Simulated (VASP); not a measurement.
# GaSb in VASP: further runs

Aim: see how the results for GaSb move with the level of theory and the settings. Levels: HSE06, r2SCAN. Tasks: single point.

All numbers are computed with VASP 6.6.1; they aren't measurements. Logs are shortened: lines on timing, memory, paths and dates and some standing lists are left out, and cuts for length are marked.

### 1 The cell of the first run

The structure is cubic, space group F-43m (No. 216). The conventional cell has a = 6.101 Å, b = 6.101 Å, c = 6.101 Å, α = 90.00°, β = 90.00°, γ = 90.00°. Within 3.5 Å of Ga (site symmetry -43m) lie 4 Sb at 2.64 Å. Sb (site symmetry -43m) has 4 Ga at 2.64 Å within 3.5 Å.

### 2 Single point, HSE06 (strain -0.5%)

POSCAR reads:

```
GaSb
1.0
    0.0000000000      3.0505494054      3.0505494054
    3.0505494054      0.0000000000      3.0505494054
    3.0505494054      3.0505494054      0.0000000000
Ga Sb
1 1
Direct
    0.0000000000      0.0000000000      0.0000000000
    0.2500000000      0.2500000000      0.2500000000
```

INCAR.step1 reads:

```
SYSTEM = GaSb
  PREC = Accurate
  ENCUT = 520
  EDIFF = 1E-5
  ISMEAR = -1
  SIGMA = 0.02
  LREAL = .FALSE.
  LASPH = .TRUE.
  NELM = 60
  ALGO = Normal
  ISIF = 2
  LWAVE = .TRUE.
  LCHARG = .FALSE.
  GGA = PE
  NBANDS = 16
```

INCAR.step2 reads:

```
SYSTEM = GaSb
  PREC = Accurate
  ENCUT = 520
  EDIFF = 1E-6
  ISMEAR = -1
  SIGMA = 0.02
  LREAL = .FALSE.
  LASPH = .TRUE.
  NELM = 60
  ALGO = Normal
  ISIF = 2
  LWAVE = .FALSE.
  LCHARG = .FALSE.
  GGA = PE
  LHFCALC = .TRUE.
  HFSCREEN = 0.2079
  PRECFOCK = Normal
  ISTART = 1
  NBANDS = 16
```

KPOINTS reads:

```
Automatic mesh
0
G
  6 6 6
  0 0 0
```

Potentials or basis: VASP PAW PBE potentials, release 64 (Ga_d, Sb).

The run is started by

```sh
$ cat potpaw_PBE.64/Ga_d/POTCAR potpaw_PBE.64/Sb/POTCAR > POTCAR
$ cp INCAR.step1 INCAR
$ mpirun -np 1 vasp_std > vasp.out
$ cp INCAR.step2 INCAR
$ mpirun -np 1 vasp_std > vasp.out
```

OUTCAR:

```text
SYSTEM = GaSb
   PREC = Accurate
   ENCUT = 520
   EDIFF = 1E-6
   ISMEAR = -1
   LREAL = .FALSE.
   LASPH = .TRUE.
   NELM = 60
   ISIF = 2
   GGA = PE
   LHFCALC = .TRUE.
   HFSCREEN = 0.2079
   PRECFOCK = Normal
   ISTART = 1

 ion  position               nearest neighbor table
   1  0.000  0.000  0.000-   2 2.64   2 2.64   2 2.64   2 2.64
   2  0.250  0.250  0.250-   1 2.64   1 2.64   1 2.64   1 2.64

  LATTYP: Found a face centered cubic cell.
 ALAT       =     6.1010988108

  Lattice vectors:

 A1 = (   0.0000000000,   3.0505494054,   3.0505494054)
 A2 = (   3.0505494054,   0.0000000000,   3.0505494054)
 A3 = (   3.0505494054,   3.0505494054,   0.0000000000)

Analysis of symmetry for initial positions (statically):
=====================================================================
 Subroutine PRICEL returns:
 Original cell was already a primitive cell.

 Routine SETGRP: Setting up the symmetry group for a
 face centered cubic supercell.

 Subroutine GETGRP returns: Found 24 space group operations
 (whereof 24 operations were pure point group operations)
 out of a pool of 48 trial point group operations.

The static configuration has the point symmetry T_d .

Analysis of symmetry for dynamics (positions and initial velocities):
=====================================================================
 Subroutine PRICEL returns:
 Original cell was already a primitive cell.

 Routine SETGRP: Setting up the symmetry group for a
 face centered cubic supercell.

 Subroutine GETGRP returns: Found 24 space group operations
 (whereof 24 operations were pure point group operations)
 out of a pool of 48 trial point group operations.

The dynamic configuration has the point symmetry T_d .

 Subroutine INISYM returns: Found 24 space group operations
 (whereof 24 operations are pure point group operations),
 and found     1 'primitive' translations

----------------------------------------------------------------------------------------

                                     Primitive cell

  volume of cell :      56.7759

  direct lattice vectors                    reciprocal lattice vectors
     0.000000000  3.050549405  3.050549405    -0.163904902  0.163904902  0.163904902
     3.050549405  0.000000000  3.050549405     0.163904902 -0.163904902  0.163904902
     3.050549405  3.050549405  0.000000000     0.163904902  0.163904902 -0.163904902

  length of vectors
     4.314128342  4.314128342  4.314128342     0.283891617  0.283891617  0.283891617

  position of ions in fractional coordinates (direct lattice)
     0.000000000  0.000000000  0.000000000
     0.250000000  0.250000000  0.250000000

  ion indices of the primitive-cell ions
   primitive index   ion index
                 1           1
                 2           2

----------------------------------------------------------------------------------------

 KPOINTS: Automatic mesh

Automatic generation of k-mesh.
 Grid dimensions read from file:
 generate k-points for:    6    6    6

 Generating k-lattice:

  Cartesian coordinates                     Fractional coordinates (reciprocal lattice)
    -0.027317484  0.027317484  0.027317484     0.166666667  0.000000000  0.000000000
     0.027317484 -0.027317484  0.027317484     0.000000000  0.166666667  0.000000000
     0.027317484  0.027317484 -0.027317484     0.000000000  0.000000000  0.166666667

  Length of vectors
     0.047315270  0.047315270  0.047315270

  Shift w.r.t. Gamma in fractional coordinates (k-lattice)
     0.000000000  0.000000000  0.000000000

 Subroutine IBZKPT returns following result:
 ===========================================

 Found     16 irreducible k-points:

 Following reciprocal coordinates:
            Coordinates               Weight
  0.000000  0.000000  0.000000      1.000000
  0.166667  0.000000  0.000000      8.000000
  0.333333  0.000000  0.000000      8.000000
  0.500000  0.000000  0.000000      4.000000
  0.166667  0.166667  0.000000      6.000000
  0.333333  0.166667  0.000000     24.000000
[... 8 lines left out ...]
 -0.333333  0.333333  0.166667     24.000000
 -0.333333  0.500000  0.166667     12.000000
   k-points           NKPTS =     16   k-points in BZ     NKDIM =    216   number of bands    NBANDS=     16
   number of dos      NEDOS =    301   number of ions     NIONS =      2
   total plane-waves  NPLWV =  32768
   dimension x,y,z NGX =    32 NGY =   32 NGZ =   32
   dimension x,y,z NGXF=    64 NGYF=   64 NGZF=   64
   ions per type =               1   1
   NGX,Y,Z   is equivalent  to a cutoff of  12.33, 12.33, 12.33 a.u.
   NGXF,Y,Z  is equivalent  to a cutoff of  24.66, 24.66, 24.66 a.u.
 SYSTEM =  GaSb
   PREC   = accura    normal or accurate (medium, high low for compatibility)
   ISTART =      1    job   : 0-new  1-cont  2-samecut
   ICHARG =      0    charge: 1-file 2-atom 10-const
   ISPIN  =      1    spin polarized calculation?
   LNONCOLLINEAR =      F non collinear calculations
   LSORBIT =      F    spin-orbit coupling
   LASPH  =      T    aspherical Exc in radial PAW
   ENCUT  =  520.0 eV  38.22 Ry    6.18 a.u.   8.02  8.02  8.02*2*pi/ulx,y,z
   NELM   =     60;   NELMIN=  2; NELMDL=  0     # of ELM steps
   EDIFF  = 0.1E-05   stopping-criterion for ELM
   LREAL  =      F    real-space projection
   EDIFFG = 0.1E-04   stopping-criterion for IOM
   NSW    =      0    number of steps for IOM
   IBRION =     -1    ionic relax: 0-MD 1-quasi-New 2-CG
   NFREE  =      0    steps in history (QN), initial steepest desc. (CG)
   ISIF   =      2    stress and relaxation
   ISYM   =      3    0-nonsym 1-usesym 2-fastsym
   POTIM  = 0.5000    time-step for ionic-motion
   TEBEG  =    0.0;   TEEND  =   0.0 temperature during run
   PSTRESS=    0.0 pullay stress
   NELECT =      18.0000    total number of electrons
   NUPDOWN=      -1.0000    fix difference up-down
   EMIN   =  10.00;   EMAX   =-10.00  energy-range for DOS
   EFERMI =   0.00;   METHOD = LEGACY
   ISMEAR =    -1;   SIGMA  =   0.02  broadening in eV -4-tet -1-fermi 0-gaus
   EFERMI_NEDOS =   21; number of points for ismear=-14 and -15
   IALGO  =     38    algorithm
   IMIX   =      1    mixing-type and parameters
     AMIX     =   0.40;   BMIX     =  1.00
     AMIX_MAG =   1.60;   BMIX_MAG =  1.00
  volume/ion in A,a.u.               =      28.39       191.57
  Fermi-wavevector in a.u.,A,eV,Ry     =   1.116291  2.109485 16.954310  1.246107
  Thomas-Fermi vector in A             =   2.252904
   LORBIT       =      0    0 simple, 1 ext, 2 COOP (PROOUT), +10 PAW based schemes
   GGA     = PE    functional components
   LHFCALC =     T    Hartree Fock is set to
   PRECFOCK=normal    Normal, Fast or Accurate (Low or Medium for compatibility)
   ENCUT4O =  -1.0   cutoff for four orbital integrals eV
   NKREDX  =     1    reduce k-point grid by
   NKREDY  =     1    reduce k-point grid by
   NKREDZ  =     1    reduce k-point grid by
   AEXX    =    0.2500 exact exchange contribution
   HFSCREEN=    0.2079 screening length (either q_TF or 0.3 A-1)
   HFSCREENC=   0.2079 screening length for correlation (either q_TF or 0.3 A-1)
   ENCUTFOCK=  -1.0 apply spherical cutoff to Coloumb kernel
   IVDW    =     0    specifies the selected vdW correction
   LEPSILON=     F    determine dielectric tensor
   LRPA    =     F    only Hartree local field effects (RPA)
 non-spin polarized calculation
  energy-cutoff  :      520.00
  volume of cell :       56.78
 maximum number of plane-waves:      1544
  NGX = 28; NGY = 28; NGZ = 28

 number of electron      17.9999984 magnetization

 Free energy of the ion-electron system (eV)
  ---------------------------------------------------
  ext. energy  EPLUGINS =         0.00000000
  ---------------------------------------------------
  free energy    TOTEN  =        -8.92491002 eV

  energy without entropy =       -8.92491002  energy(sigma->0) =       -8.92491002

 E-fermi :   5.0030     XC(G=0):  -7.6081

 val. band max:        4.5583792818   @ k =   0.0000   0.0000   0.0000
 cond. band min:       5.4733390235   @ k =   0.0000   0.0000   0.0000
 fundamental gap:      0.9149597418
 Fermi energy:         5.0030344964

 k-point     1 :       0.0000    0.0000    0.0000
  band No.  band energies     occupation
      1     -13.1130      2.00000
      2     -13.1130      2.00000
      3     -13.1130      2.00000
      4     -13.0600      2.00000
      5     -13.0600      2.00000
      6      -8.0600      2.00000
[... 8 lines left out ...]
     15      14.0216      0.00000
     16      14.0216      0.00000

 k-point     2 :       0.1667    0.0000    0.0000
  band No.  band energies     occupation
      1     -13.1176      2.00000
      2     -13.1101      2.00000
      3     -13.1101      2.00000
      4     -13.0603      2.00000
      5     -13.0603      2.00000
      6      -7.7473      2.00000
[... 8 lines left out ...]
     15      12.9865      0.00000
     16      12.9865      0.00000

 k-point     3 :       0.3333    0.0000    0.0000
  band No.  band energies     occupation
      1     -13.1269      2.00000
      2     -13.1049      2.00000
      3     -13.1049      2.00000
      4     -13.0604      2.00000
      5     -13.0604      2.00000
      6      -6.9074      2.00000
[... 8 lines left out ...]
     15      13.5599      0.00000
     16      13.5599      0.00000

 k-point     4 :       0.5000    0.0000    0.0000
  band No.  band energies     occupation
      1     -13.1316      2.00000
      2     -13.1026      2.00000
      3     -13.1026      2.00000
      4     -13.0601      2.00000
      5     -13.0601      2.00000
      6      -6.2377      2.00000
[... 8 lines left out ...]
     15      15.5471      0.00000
     16      15.5471      0.00000
[... 172 lines left out ...]
 k-point    14 :       0.5000    0.3333    0.1667
  band No.  band energies     occupation
      1     -13.1365      2.00000
      2     -13.0991      2.00000
      3     -13.0965      2.00000
      4     -13.0649      2.00000
      5     -13.0589      2.00000
      6      -6.1834      2.00000
[... 8 lines left out ...]
     15      14.6654      0.00000
     16      16.6976      0.00000

 k-point    15 :      -0.3333    0.3333    0.1667
  band No.  band energies     occupation
      1     -13.1386      2.00000
      2     -13.0984      2.00000
      3     -13.0941      2.00000
      4     -13.0644      2.00000
      5     -13.0599      2.00000
      6      -5.5806      2.00000
[... 8 lines left out ...]
     15      16.1274      0.00000
     16      16.3186      0.00000

 k-point    16 :      -0.3333    0.5000    0.1667
  band No.  band energies     occupation
      1     -13.1428      2.00000
      2     -13.0951      2.00000
      3     -13.0909      2.00000
      4     -13.0672      2.00000
      5     -13.0586      2.00000
      6      -5.2590      2.00000
[... 8 lines left out ...]
     15      15.7334      0.00000
     16      17.0650      0.00000

------------------------ aborting loop because EDIFF is reached ----------------------------------------

  FORCE on cell =-STRESS in cart. coord.  units (eV):
  Direction    XX          YY          ZZ          XY          YZ          ZX
  --------------------------------------------------------------------------------------
  -------------------------------------------------------------------------------------
  Total        0.1951488      0.1951488      0.1951488      0.0000000      0.0000000      0.0000000
  in kB        5.5069658      5.5069658      5.5069658      0.0000000      0.0000000      0.0000000
  external PRESSURE =       5.5069658 kB  Pullay stress =       0.0000000 kB

 VOLUME and BASIS-vectors are now :
 -----------------------------------------------------------------------------
  energy-cutoff  :      520.00
  volume of cell :       56.78
      direct lattice vectors                 reciprocal lattice vectors
     0.000000000  3.050549405  3.050549405    -0.163904902  0.163904902  0.163904902
     3.050549405  0.000000000  3.050549405     0.163904902 -0.163904902  0.163904902
     3.050549405  3.050549405  0.000000000     0.163904902  0.163904902 -0.163904902

 POSITION                                       TOTAL-FORCE (eV/Angst)
 -----------------------------------------------------------------------------------
      0.00000      0.00000      0.00000         0.000000      0.000000     -0.000000
      1.52527      1.52527      1.52527        -0.000000     -0.000000      0.000000
 -----------------------------------------------------------------------------------
    total drift:                               -0.000031     -0.000039     -0.000023

  FREE ENERGIE OF THE ION-ELECTRON SYSTEM (eV)
  ---------------------------------------------------
  free  energy   TOTEN  =        -8.9249100160 eV

  energy  without entropy=       -8.9249100160  energy(sigma->0) =       -8.92491002
```

It took 79 min on 1 thread of Intel Xeon Platinum 8259CL at 2.50GHz (Skylake/Cascade Lake), shared host; peak memory 0.32 GiB.

What came out:

```yaml
Free_energy: -8.9249 eV
Pressure: 0.6 GPa
Band_gap_on_the_k_mesh: 0.91 eV
```

Levels at points of the mesh, in eV from the valence-band top:
| k point | band 5 | band 6 | band 7 | band 8 | band 9 | band 10 | band 11 | band 12 | band 13 | band 14 |
| --- | --- | --- | --- | --- | --- | --- | --- | --- | --- | --- |
| (0.00, 0.00, 0.00) | -17.62 | -12.62 | 0.00 | 0.00 | 0.00 | 0.91 | 3.48 | 3.48 | 3.48 | 6.67 |
| (0.50, 0.00, 0.00) | -17.62 | -10.80 | -6.95 | -1.25 | -1.25 | 1.08 | 4.48 | 4.48 | 7.29 | 10.45 |
| (0.50, 0.50, 0.00) | -17.61 | -9.86 | -7.42 | -2.82 | -2.82 | 1.48 | 1.80 | 9.96 | 9.96 | 11.31 |

Caveat: the cell differs from its parent crystal (strain -0.5%); the PAW data sets were made with another functional, which shifts forces and pressure a little; spin-orbit coupling is left out, which moves the levels of the heavy elements.

### 3 Single point, r2SCAN (epitaxial xy strain -2.5%)

POSCAR reads:

```
GaSb
1.0
    0.0000000000      2.9892318294      3.1295474612
    2.9892318294      0.0000000000      3.1295474612
    2.9892318294      2.9892318294      0.0000000000
Ga Sb
1 1
Direct
    0.0000000000      0.0000000000      0.0000000000
    0.2500000000      0.2500000000      0.2500000000
```

INCAR.step1 reads:

```
SYSTEM = GaSb
  PREC = Accurate
  ENCUT = 550
  ISMEAR = -1
  SIGMA = 0.02
  LREAL = .False.
  LASPH = .True.
  NELM = 120
  NBANDS = 21
  GGA = PE
  ALGO = Normal
  EDIFF = 1E-5
  LWAVE = .True.
  LCHARG = .False.
  GGA_COMPAT = .False.
```

INCAR.step2 reads:

```
SYSTEM = GaSb
  PREC = Accurate
  ENCUT = 550
  EDIFF = 1E-6
  ISMEAR = -1
  SIGMA = 0.02
  LREAL = .False.
  LASPH = .True.
  NELM = 120
  ALGO = Normal
  ISIF = 2
  LWAVE = .False.
  LCHARG = .False.
  METAGGA = R2SCAN
  LMIXTAU = .True.
  NBANDS = 21
  ISTART = 1
  GGA_COMPAT = .False.
```

KPOINTS reads:

```
Automatic mesh
0
Gamma
  8 8 8
  0 0 0
```

Potentials or basis: VASP PAW PBE potentials, release 64 (Ga_d, Sb_d_GW).

The run is started by

```sh
$ cat potpaw_PBE.64/Ga_d/POTCAR potpaw_PBE.64/Sb_d_GW/POTCAR > POTCAR
$ cp INCAR.step1 INCAR
$ mpirun -np 1 vasp_std > vasp.out
$ cp INCAR.step2 INCAR
$ mpirun -np 1 vasp_std > vasp.out
```

It took 2.1 min on 1 thread of Intel Xeon 6975P-C (Granite Rapids), shared host; peak memory 0.27 GiB.

The run converged. Its results:

```
Free energy            : -37.6102 eV
Pressure               : 1.7 GPa
Band gap on the k mesh : 0.51 eV
```

Stress tensor (GPa, compression positive):
```
2.56 0.00 0.00
0.00 2.56 0.00
0.00 0.00 0.04
```

Levels at points of the mesh, in eV from the valence-band top:
| k point | band 11 | band 12 | band 13 | band 14 | band 15 | band 16 | band 17 | band 18 |
| --- | --- | --- | --- | --- | --- | --- | --- | --- |
| (0.00, 0.00, 0.00) | -12.20 | -0.31 | 0.00 | 0.00 | 0.51 | 2.84 | 2.84 | 3.00 |
| (0.50, 0.00, 0.00) | -10.42 | -6.79 | -1.54 | -1.16 | 0.61 | 3.84 | 4.06 | 6.85 |
| (0.50, 0.50, 0.00) | -9.62 | -7.39 | -2.68 | -2.68 | 1.26 | 1.56 | 9.33 | 9.33 |
| (0.50, 0.00, 0.50) | -9.44 | -7.17 | -2.99 | -2.94 | 0.88 | 1.24 | 9.22 | 9.28 |

Caveat: the cell differs from its parent crystal (epitaxial xy strain -2.5%); semilocal functionals underestimate gaps, and a narrow one can read as zero; the PAW data sets were made with another functional, which shifts forces and pressure a little; spin-orbit coupling is left out, which moves the levels of the heavy elements. A k mesh can miss the band edges.

(Continued in part 2 of 2.)
